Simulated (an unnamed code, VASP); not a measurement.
**Li5S3: VASP beside the unnamed code**

```
Li S
1.0
    -3.73137    3.73137    9.23391
     3.73137   -3.73137    9.23391
     3.73137    3.73137   -9.23391
Li S
5 3
Direct
  0.56495 0.31495 0.25000
  0.06495 0.31495 0.75000
  0.50000 0.50000 0.00000
  0.68505 0.93505 0.25000
  0.68505 0.43505 0.75000
  0.37990 0.37990 0.00000
  0.75000 0.25000 0.50000
  0.62010 0.62010 0.00000
```

Alike in both runs: task single point; functional PBE; k mesh 4 × 4 × 4; occupations gaussian, width 0.1 eV; no spin polarisation.

|  | VASP | unnamed code |
| --- | --- | --- |
| version | VASP 6.6.1 | unnamed code |
| potentials or method | VASP PAW PBE potentials, release 64 (Li_sv, S) | scalar-relativistic, plane waves, PAW |
| plane-wave cutoff (eV) | 520 | 420 |
| valence electrons in the cell | 33 | 33 |

```tsv
	VASP	unnamed code	unnamed code less VASP
rms of the force components (eV/Å)	0.026	0.026	-0.0001
```

Atom by atom the forces differ by 0.001 eV/Å (rms over components).

Noted on VASP's run: the cutoff is under 1.25 times that of the potentials, so the pressure is a little rough.

How long it took:

- unnamed code: 15 s of wall time on 1 thread of an Arm Neoverse V1, started by `dft run input.yaml --threads 1 --pin off --max-ram 2560MiB --backend cpu --events-out ev --progress --plain --runs-dir out`.

Each run was timed once on a shared host, so it is rough. A run may also have computed things that aren't shown. The unnamed code was a development build. These times show the scale of the cost.
